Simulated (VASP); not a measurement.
A run of VASP 6.6.1 is set up as follows.

Contents of POSCAR:

```
SnSe
1.0
    4.1382210481      0.0000000000      0.0000000000
   -2.0691105240      3.5838045541      0.0000000000
    0.0000000000      0.0000000000      7.4840920913
Sn Se
2 2
Direct
    0.0000000000      0.0000000000      0.0000000000
    0.0000000000      0.0000000000      0.5000000000
    0.3333333333      0.6666666667      0.2500000000
    0.6666666667      0.3333333333      0.7500000000
```

File INCAR.step1:

```
SYSTEM = SnSe
PREC = Accurate
ENCUT = 520
EDIFF = 1E-5
ISMEAR = -1
SIGMA = 0.02
LREAL = .False.
LASPH = .True.
NELM = 80
ALGO = Normal
ISIF = 2
LWAVE = .True.
LCHARG = .False.
GGA = PE
NBANDS = 28
KPAR = 2
```

File INCAR.step2:

```
SYSTEM = SnSe
PREC = Accurate
ENCUT = 520
EDIFF = 1E-7
ISMEAR = -1
SIGMA = 0.02
LREAL = .False.
LASPH = .True.
NELM = 80
ALGO = Normal
ISIF = 2
LWAVE = .False.
LCHARG = .False.
GGA = PE
LHFCALC = .True.
HFSCREEN = 0.2079
PRECFOCK = Normal
ISTART = 1
NBANDS = 28
KPAR = 2
```

KPOINTS

```
Automatic mesh
0
Gamma
  6 6 2
  0 0 0
```

Potentials or basis: VASP PAW PBE potentials, release 64 (Sn_d, Se).

Command:

```bash
$ cat potpaw_PBE.64/Sn_d/POTCAR potpaw_PBE.64/Se/POTCAR > POTCAR
$ cp INCAR.step1 INCAR
$ mpirun -np 2 vasp_std > vasp.out
$ cp INCAR.step2 INCAR
$ mpirun -np 2 vasp_std > vasp.out
```

Q: Predict the pressure.

A: -0.3 GPa.

Q: Predict the band gap on the k mesh.

A: Zero (bands 20 and 21 overlap by 0.60 eV).

Stress tensor (GPa, compression positive):
```
-0.04  0.00  0.00
 0.00 -0.04  0.00
 0.00  0.00 -0.67
```

Caveat: the k points lie up to 0.42 Å⁻¹ apart, too coarse for converged energies and pressures of a metal; the PAW data sets were made with another functional, which shifts forces and pressure a little; spin-orbit coupling is left out, which moves the levels of the heavy elements.

Timing: the HSE06 single point behind this (4 atoms in its input) needed 1.7 h of wall time on 2 MPI ranks of Intel Xeon Platinum 8259CL (Skylake/Cascade Lake). The host was shared with other jobs, which can slow a run.
